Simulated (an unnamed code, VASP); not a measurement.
**One calculation of GaAs, two programs**

```
Ga As
1.0
     0.00000    2.76912    2.95797
     2.76912    0.00000    2.95797
     2.76912    2.76912    0.00000
Ga As
1 1
Direct
  0.00000 0.00000 0.00000
  0.25000 0.25000 0.25000
```

Alike in both runs: task single point; functional PBE; k mesh 10 × 10 × 10; no spin polarisation.

```csv
,VASP,unnamed code
version,VASP 6.6.1,unnamed code
potentials or method,"VASP PAW PBE potentials, release 64 (Ga_d, As)","scalar-relativistic, plane waves, PAW"
plane-wave cutoff (eV),500,420
occupations,"gaussian, width 0.01 eV",fixed
valence electrons in the cell,18,28
```

VASP gave:

```
gap on the k mesh at the Fermi level (eV)                     : 0.31
least direct gap on the mesh (eV)                             : 0.31
pressure (GPa)                                                : 3.1
traceless stress, the component that is largest in VASP (GPa) : -2.91
```

**Question.** Which values does the unnamed code return?

**Answer.** gap on the k mesh at the Fermi level (eV): 0.31; least direct gap on the mesh (eV): 0.31; pressure (GPa): 2.9; traceless stress, the component that is largest in VASP (GPa): -2.92.

VASP's potentials hold 18 valence electrons a cell and the unnamed code's 28, so a difference there can come from the potentials and not from the codes.

Time and hardware:

- unnamed code: 2 s of wall time on 4 threads of an Intel Xeon 6975P-C (Granite Rapids), started by `dft run input.yaml --threads 4 --pin off --max-ram 8192MiB --backend cpu --events-out ev --progress --plain --runs-dir out`.

Each run was timed once on a shared host, so it is rough. A time includes anything else that the run computed. The unnamed code was a development build. These times show the scale of the cost.
